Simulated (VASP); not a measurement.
# Co2B2H (I4/mmm) in VASP: single point with r2SCAN

Aim: the single point of Co2B2H with r2SCAN.

All numbers are computed with VASP 6.6.1; they aren't measurements. Logs are shortened: lines on timing, memory, paths and dates and some standing lists are left out, and cuts for length are marked.

**1. The cell of the first run**

The structure is tetragonal, space group I4/mmm (No. 139). Conventional cell: a = 3.152 Å, b = 3.152 Å, c = 8.570 Å, α = 90.00°, β = 90.00°, γ = 90.00°. B (site symmetry 4mm) has 4 Co at 1.91 Å and 1 B at 2.14 Å and 4 H at 2.47 Å within 2.5 Å. Within 2.5 Å of Co (site symmetry -4m2) lie 4 B at 1.91 Å and 4 Co at 2.23 Å. Within 3.3 Å of H (site symmetry 4/mmm) lie 10 B at 2.47 to 3.21 Å and 8 Co at 2.66 Å and 4 H at 3.15 Å.

**2. Single point, r2SCAN**

POSCAR reads:

```
Co2B2H
1.0
    0.0000000000      3.1524870000      0.0000000000
    3.1524870000      0.0000000000      0.0000000000
    1.5762440000      1.5762440000     -4.2849670000
B Co H
2 2 1
Direct
    0.3750000000      0.3750000000      0.2500000000
    0.6250000000      0.6250000000      0.7500000000
    0.7500000000      0.2500000000      0.5000000000
    0.2500000000      0.7500000000      0.5000000000
    0.0000000000      0.0000000000      0.0000000000
```

INCAR.step1 reads:

```
PREC = Accurate
ENCUT = 520
ISMEAR = -1
SIGMA = 0.0817
LREAL = False
LASPH = True
NELM = 100
NBANDS = 20
GGA = PE
ALGO = Normal
EDIFF = 1E-4
LWAVE = True
LCHARG = False
```

INCAR.step2 reads:

```
PREC = Accurate
ENCUT = 520
EDIFF = 1E-6
ISMEAR = -1
SIGMA = 0.0817
LREAL = False
LASPH = True
NELM = 100
ALGO = Normal
ISIF = 2
LWAVE = False
LCHARG = True
METAGGA = R2SCAN
LMIXTAU = True
LELF = True
LVHAR = True
NBANDS = 20
ISTART = 1
```

KPOINTS reads:

```
regular mesh
0
Gamma
  11 11 11
```

Potentials or basis: VASP PAW PBE potentials, release 64 (B, Co, H).

On the command line:

```bash
$ cat potpaw_PBE.64/B/POTCAR potpaw_PBE.64/Co/POTCAR potpaw_PBE.64/H/POTCAR > POTCAR
$ cp INCAR.step1 INCAR
$ mpirun -np 1 vasp_std > vasp.out
$ cp INCAR.step2 INCAR
$ mpirun -np 1 vasp_std > vasp.out
```

OUTCAR:

```text
PREC = Accurate
   ENCUT = 520
   EDIFF = 1E-6
   ISMEAR = -1
   LREAL = False
   LASPH = True
   NELM = 100
   ISIF = 2
   METAGGA = R2SCAN
   ISTART = 1

 ion  position               nearest neighbor table
   1  0.375  0.375  0.250-   4 1.91   3 1.91   3 1.91   4 1.91   2 2.14
   2  0.625  0.625  0.750-   4 1.91   3 1.91   3 1.91   4 1.91   1 2.14
   3  0.750  0.250  0.500-   1 1.91   2 1.91   2 1.91   1 1.91   4 2.23   4 2.23   4 2.23   4 2.23

   4  0.250  0.750  0.500-   1 1.91   2 1.91   2 1.91   1 1.91   3 2.23   3 2.23   3 2.23   3 2.23

   5  0.000  0.000  0.000-

  LATTYP: Found a body centered tetragonal cell.
 ALAT       =     3.1524870000
 C/A-ratio  =     2.7184676733

  Lattice vectors:

 A1 = (  -1.5762440000,   1.5762430000,   4.2849670000)
 A2 = (   1.5762430000,  -1.5762440000,   4.2849670000)
 A3 = (   1.5762440000,   1.5762440000,  -4.2849670000)

Analysis of symmetry for initial positions (statically):
=====================================================================
 Subroutine PRICEL returns:
 Original cell was already a primitive cell.

 Routine SETGRP: Setting up the symmetry group for a
 body centered tetragonal supercell.

 Subroutine GETGRP returns: Found 16 space group operations
 (whereof 16 operations were pure point group operations)
 out of a pool of 16 trial point group operations.

The static configuration has the point symmetry D_4h.

Analysis of symmetry for dynamics (positions and initial velocities):
=====================================================================
 Subroutine PRICEL returns:
 Original cell was already a primitive cell.

 Routine SETGRP: Setting up the symmetry group for a
 body centered tetragonal supercell.

 Subroutine GETGRP returns: Found 16 space group operations
 (whereof 16 operations were pure point group operations)
 out of a pool of 16 trial point group operations.

The dynamic configuration has the point symmetry D_4h.

 Subroutine INISYM returns: Found 16 space group operations
 (whereof 16 operations are pure point group operations),
 and found     1 'primitive' translations

----------------------------------------------------------------------------------------

                                     Primitive cell

  volume of cell :      42.5847

  direct lattice vectors                    reciprocal lattice vectors
     0.000000000  3.152487000  0.000000000     0.000000000  0.317209873  0.116687050
     3.152487000  0.000000000  0.000000000     0.317209873  0.000000000  0.116687050
     1.576244000  1.576244000 -4.284967000     0.000000000  0.000000000 -0.233374026

  length of vectors
     3.152487000  3.152487000  4.830117233     0.337991081  0.337991081  0.233374026

  position of ions in fractional coordinates (direct lattice)
     0.375000000  0.375000000  0.250000000
     0.625000000  0.625000000  0.750000000
     0.750000000  0.250000000  0.500000000
     0.250000000  0.750000000  0.500000000
     0.000000000  0.000000000  0.000000000

  ion indices of the primitive-cell ions
   primitive index   ion index
                 1           1
                 2           2
                 3           3
                 4           4
                 5           5

----------------------------------------------------------------------------------------

 KPOINTS: regular mesh

Automatic generation of k-mesh.
 Grid dimensions read from file:
 generate k-points for:   11   11   11

 Generating k-lattice:

  Cartesian coordinates                     Fractional coordinates (reciprocal lattice)
     0.000000000  0.028837261  0.010607914     0.090909091  0.000000000  0.000000000
     0.028837261  0.000000000  0.010607914     0.000000000  0.090909091  0.000000000
     0.000000000  0.000000000 -0.021215821     0.000000000  0.000000000  0.090909091

  Length of vectors
     0.030726462  0.030726462  0.021215821

  Shift w.r.t. Gamma in fractional coordinates (k-lattice)
     0.000000000  0.000000000  0.000000000

 Subroutine IBZKPT returns following result:
 ===========================================

 Found    126 irreducible k-points:

 Following reciprocal coordinates:
            Coordinates               Weight
  0.000000  0.000000  0.000000      1.000000
  0.090909  0.000000  0.000000      8.000000
  0.181818  0.000000  0.000000      8.000000
  0.272727  0.000000  0.000000      8.000000
  0.363636  0.000000  0.000000      8.000000
  0.454545  0.000000  0.000000      8.000000
[... 16 lines left out ...]
 -0.272727  0.181818 -0.000000     16.000000
 -0.181818  0.181818  0.000000      4.000000
 [... further k-points ...]
   k-points           NKPTS =    126   k-points in BZ     NKDIM =    126   number of bands    NBANDS=     20
   number of dos      NEDOS =    301   number of ions     NIONS =      5
   total plane-waves  NPLWV =  20736
   dimension x,y,z NGX =    24 NGY =   24 NGZ =   36
   dimension x,y,z NGXF=    48 NGYF=   48 NGZF=   72
   ions per type =               2   2   1
   NGX,Y,Z   is equivalent  to a cutoff of  12.66, 12.66, 12.39 a.u.
   NGXF,Y,Z  is equivalent  to a cutoff of  25.31, 25.31, 24.78 a.u.
 SYSTEM =  unknown system
   PREC   = accura    normal or accurate (medium, high low for compatibility)
   ISTART =      1    job   : 0-new  1-cont  2-samecut
   ICHARG =      0    charge: 1-file 2-atom 10-const
   ISPIN  =      1    spin polarized calculation?
   LNONCOLLINEAR =      F non collinear calculations
   LSORBIT =      F    spin-orbit coupling
   LASPH  =      T    aspherical Exc in radial PAW
   ENCUT  =  520.0 eV  38.22 Ry    6.18 a.u.   5.86  5.86  8.98*2*pi/ulx,y,z
   NELM   =    100;   NELMIN=  2; NELMDL=  0     # of ELM steps
   EDIFF  = 0.1E-05   stopping-criterion for ELM
   LREAL  =      F    real-space projection
   EDIFFG = 0.1E-04   stopping-criterion for IOM
   NSW    =      0    number of steps for IOM
   IBRION =     -1    ionic relax: 0-MD 1-quasi-New 2-CG
   NFREE  =      0    steps in history (QN), initial steepest desc. (CG)
   ISIF   =      2    stress and relaxation
   ISYM   =      2    0-nonsym 1-usesym 2-fastsym
   POTIM  = 0.5000    time-step for ionic-motion
   TEBEG  =    0.0;   TEEND  =   0.0 temperature during run
   PSTRESS=    0.0 pullay stress
   NELECT =      25.0000    total number of electrons
   NUPDOWN=      -1.0000    fix difference up-down
   EMIN   =  10.00;   EMAX   =-10.00  energy-range for DOS
   EFERMI =   0.00;   METHOD = LEGACY
   ISMEAR =    -1;   SIGMA  =   0.08  broadening in eV -4-tet -1-fermi 0-gaus
   EFERMI_NEDOS =   21; number of points for ismear=-14 and -15
   IALGO  =     38    algorithm
   IMIX   =      4    mixing-type and parameters
     AMIX     =   0.40;   BMIX     =  1.00
     AMIX_MAG =   1.60;   BMIX_MAG =  1.00
  volume/ion in A,a.u.               =       8.52        57.48
  Fermi-wavevector in a.u.,A,eV,Ry     =   1.370788  2.590413 25.566141  1.879058
  Thomas-Fermi vector in A             =   2.496542
   LORBIT       =      0    0 simple, 1 ext, 2 COOP (PROOUT), +10 PAW based schemes
   METAGGA = R2SCAN    functional components
   LHFCALC =     F    Hartree Fock is set to
   AEXX    =    0.0000 exact exchange contribution
   IVDW    =     0    specifies the selected vdW correction
   LEPSILON=     F    determine dielectric tensor
   LRPA    =     F    only Hartree local field effects (RPA)
 non-spin polarized calculation
  energy-cutoff  :      520.00
  volume of cell :       42.58
 maximum number of plane-waves:      1164
   NGX = 11   NGY = 11   NGZ = 17

 number of electron      24.9999992 magnetization

 Free energy of the ion-electron system (eV)
  ---------------------------------------------------
  ext. energy  EPLUGINS =         0.00000000
  ---------------------------------------------------
  free energy    TOTEN  =       -39.88712814 eV

  energy without entropy =      -39.82892319  energy(sigma->0) =      -39.85802566

 E-fermi :   6.7069     XC(G=0): -12.8834

 val. band max:        6.6904792529   @ k =  -0.0909  -0.1818   0.1818
 cond. band min:       6.7381070977   @ k =  -0.1818   0.0000   0.3636
 fundamental gap:      0.0476278448
 Fermi energy:         6.7069326762

 k-point     1 :       0.0000    0.0000    0.0000
  band No.  band energies     occupation
      1      -5.2034      2.00000
      2      -1.0496      2.00000
      3       0.3397      2.00000
      4       2.4834      2.00000
      5       2.5267      2.00000
      6       2.5267      2.00000
[... 12 lines left out ...]
     19      16.6830      0.00000
     20      17.6021      0.00000

 k-point     2 :       0.0909    0.0000    0.0000
  band No.  band energies     occupation
      1      -5.0662      2.00000
      2      -1.0140      2.00000
      3       0.4259      2.00000
      4       2.4130      2.00000
      5       2.4513      2.00000
      6       2.7223      2.00000
[... 12 lines left out ...]
     19      16.6948      0.00000
     20      18.1267      0.00000

 k-point     3 :       0.1818    0.0000    0.0000
  band No.  band energies     occupation
      1      -4.6614      2.00000
      2      -0.9251      2.00000
      3       0.6645      2.00000
      4       2.2466      2.00000
      5       2.4510      2.00000
      6       3.0541      2.00000
[... 12 lines left out ...]
     19      16.5736      0.00000
     20      18.9240      0.00000

 k-point     4 :       0.2727    0.0000    0.0000
  band No.  band energies     occupation
      1      -4.0129      2.00000
      2      -0.8374      2.00000
      3       0.9454      2.00000
      4       2.0057      2.00000
      5       2.6130      2.00000
      6       3.4879      2.00000
[... 429 lines left out ...]
 k-point    23 :      -0.2727    0.1818   -0.0000
  band No.  band energies     occupation
      1      -3.6770      2.00000
      2      -0.4866      2.00000
      3       1.2362      2.00000
      4       1.8382      2.00000
      5       3.1244      2.00000
      6       3.5109      2.00000
[... 12 lines left out ...]
     19      16.1724      0.00000
     20      20.6335      0.00000

 k-point    24 :      -0.1818    0.1818    0.0000
  band No.  band energies     occupation
      1      -4.2509      2.00000
      2      -0.6430      2.00000
      3       1.0987      2.00000
      4       1.8222      2.00000
      5       3.0170      2.00000
      6       3.1206      2.00000
[... 12 lines left out ...]
     19      16.5120      0.00000
     20      20.4161      0.00000

 [... further k-points ...]

------------------------ aborting loop because EDIFF is reached ----------------------------------------

  FORCE on cell =-STRESS in cart. coord.  units (eV):
  Direction    XX          YY          ZZ          XY          YZ          ZX
  --------------------------------------------------------------------------------------
  -------------------------------------------------------------------------------------
  Total       10.6147075     10.6147075     -4.1334439     -0.0000000      0.0000005      0.0000005
  in kB      399.3599638    399.3599638   -155.5136591     -0.0000000      0.0000181      0.0000181
  external PRESSURE =     214.4020895 kB  Pullay stress =       0.0000000 kB

 VOLUME and BASIS-vectors are now :
 -----------------------------------------------------------------------------
  energy-cutoff  :      520.00
  volume of cell :       42.58
      direct lattice vectors                 reciprocal lattice vectors
     0.000000000  3.152487000  0.000000000     0.000000000  0.317209873  0.116687050
     3.152487000  0.000000000  0.000000000     0.317209873  0.000000000  0.116687050
     1.576244000  1.576244000 -4.284967000     0.000000000  0.000000000 -0.233374026

 POSITION                                       TOTAL-FORCE (eV/Angst)
 -----------------------------------------------------------------------------------
      1.57624      1.57624     -1.07124        -0.000000     -0.000000      2.869440
      3.15249      3.15249     -3.21373         0.000000      0.000000     -2.869440
      1.57624      3.15249     -2.14248         0.000000      0.000000     -0.000000
      3.15249      1.57624     -2.14248         0.000000     -0.000000      0.000000
      0.00000      0.00000      0.00000        -0.000000     -0.000000      0.000000
 -----------------------------------------------------------------------------------
    total drift:                                0.000000      0.000000     -0.000000

  FREE ENERGIE OF THE ION-ELECTRON SYSTEM (eV)
  ---------------------------------------------------
  free  energy   TOTEN  =       -39.8871281351 eV

  energy  without entropy=      -39.8289231923  energy(sigma->0) =      -39.85802566
```

Run time: 5.5 min. Hardware: 1 thread of AMD EPYC 7R13 (Zen 3), shared host; peak memory 0.21 GiB.

Results:

| Property | Result |
| --- | --- |
| Free energy | -39.8871 eV |
| Pressure | 21.4 GPa |
| Largest force | 2.869 eV/Å |
| Band gap on the k mesh | zero (an odd number of electrons rules out a gap without spin polarisation) |

Forces on the atoms (eV/Å):
```
B    0.000  0.000  2.869
B    0.000  0.000 -2.869
Co   0.000  0.000  0.000
Co   0.000  0.000  0.000
H    0.000  0.000  0.000
```

Stress tensor (GPa, compression positive):
```
 39.94   0.00   0.00
  0.00  39.94   0.00
  0.00   0.00 -15.55
```

Caveat: the stress differs along the axes, from -16 to 40 GPa; the PAW data sets were made with another functional, which shifts forces and pressure a little; the run has no spin polarisation. Spin polarisation is off, so any magnetic state and its effect on volume and gap are missing.

The gap in the log of VASP goes by the Fermi energy; the results here count the filled bands.